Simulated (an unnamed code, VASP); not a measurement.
# Mg: VASP beside the unnamed code

```
Mg
1.0
    -1.56861    1.62706    2.27466
     1.56861   -1.62706    2.27466
     1.56861    1.62706   -2.27466
Mg
1
Cartesian
  1.5686 0.0000 0.0000
```

Alike in both runs: functional PBE; k mesh 8 × 8 × 8; occupations gaussian, width 0.1 eV; no spin polarisation.

The unnamed code relaxed the structure, and its values are those at the end. VASP's run is a single point on that final structure, the one shown.

|  | VASP | unnamed code |
| --- | --- | --- |
| version | VASP 6.6.1 | unnamed code |
| potentials or method | VASP PAW PBE potentials, release 64 (Mg) | scalar-relativistic, plane waves, PAW |
| plane-wave cutoff (eV) | 520 | 420 |
| valence electrons in the cell | 2 | 10 |

|  | VASP | unnamed code | unnamed code less VASP |
| --- | --- | --- | --- |
| gap on the k mesh at the Fermi level (eV) | none | none | - |
| pressure (GPa) | -0.2 | -0.1 | +0.12 |

A gap of «none» marks a metal or a gap that the smearing closes. VASP's potentials hold 2 valence electrons a cell and the unnamed code's 10, so a difference there can come from the potentials and not from the codes.

How long it took:

- unnamed code: 6.9 s of wall time on 1 thread of an Arm Neoverse V2, started by `dft run input.yaml --threads 1 --pin off --max-ram 2560MiB --backend cpu --events-out ev --progress --plain --runs-dir out`.

Each time is that of a single run on a host shared with other jobs, which can slow it. The unnamed code's time covers its whole relaxation, of 6 steps. The unnamed code was a development build.
